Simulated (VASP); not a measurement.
Fe:

```xyz
2
Lattice="-1.4327 1.4327 1.4327 2.8654 -2.8654 2.8654 1.4327 1.4327 -1.4327" Properties=species:S:1:pos:R:3 pbc="T T T"
Fe    0.0000    0.0000    0.0000
Fe    1.4327   -1.4327    1.4327
```

Base run:

| Property | Result |
| --- | --- |
| Program | VASP 6.6.1 |
| Functional | r2SCAN |
| Potentials or basis | VASP PAW PBE potentials, release 64 (Fe) |
| Cutoff | 660 eV |
| k mesh | 12 × 6 × 12 |
| Occupations | fermi-dirac, width 0.05 eV |
| Spin | collinear spin, antiferromagnetic start |
| Starting moments | [4.0, -4.0] μB |

Its results: pressure -2.0 GPa; net moment 0.00 μB per cell; site moments Fe +2.60, -2.60 μB.

Q: The run is repeated on the same cell with these changes: spin from collinear spin, antiferromagnetic start to collinear spin, ferromagnetic start; moments at the start from [4.0, -4.0] to [3.12, 3.12]. What comes out?

A: Pressure 1.1 GPa; net moment 5.38 μB per cell; site moments Fe +2.75 μB.

Caveats: the PAW data sets were made with another functional, which shifts forces and pressure a little; the antiferromagnetic order is the one typed at the start, and another may lie lower (at least some runs).

Of two timed runs behind this (r2SCAN single point; inputs of 2 atoms), the shorter took 27 min of wall time and the longer 28 min, on one MPI rank of virtual AMD Turin. Launch command: `mpirun -np 1 vasp_std > vasp.out`. The hosts were shared, so the times are rough.
